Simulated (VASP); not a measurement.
Input of a VASP 6.6.1 run:

Contents of INCAR:

```
SYSTEM = BP
PREC = Accurate
ENCUT = 500
EDIFF = 1E-6
ISMEAR = -1
SIGMA = 0.02
LREAL = .FALSE.
LASPH = .TRUE.
NELM = 120
ALGO = Normal
ISIF = 2
LWAVE = .FALSE.
LCHARG = .FALSE.
GGA = PE
NBANDS = 11
GGA_COMPAT = .FALSE.
```

File KPOINTS:

```
Automatic mesh
0
G
  16 16 16
  0 0 0
```

Contents of POSCAR:

```
BP
1.0
    0.0000000000      2.2690000000      2.3143800000
    2.2690000000      0.0000000000      2.3143800000
    2.2690000000      2.2690000000      0.0000000000
B P
1 1
Direct
    0.0000000000      0.0000000000      0.0000000000
    0.2500000000      0.2500000000      0.2500000000
```

Potentials or basis: VASP PAW PBE potentials, release 64 (B, P).

Command:

```bash
$ cat potpaw_PBE.64/B/POTCAR potpaw_PBE.64/P/POTCAR > POTCAR
$ mpirun -np 1 vasp_std > vasp.out
```

**Question.** What does it give for the band gap on the k mesh?

**Answer.** 1.13 eV (least direct gap 3.27 eV).

**Question.** Predict the pressure.

**Answer.** -2.3 GPa.

Stress tensor (GPa, compression positive):
```
-0.47  0.00  0.00
 0.00 -0.47  0.00
 0.00  0.00 -5.83
```

Caveat: the cell differs from its parent crystal (z stretched by +2 %, then relaxed in part); the stress differs along the axes, from -6 to -0 GPa. A k mesh can miss the band edges.

Time and hardware: the PBE single point behind this (2 atoms in its input) took 24 s on one MPI rank of Intel Xeon 6975P-C (Granite Rapids). The host was shared, so the time is rough.
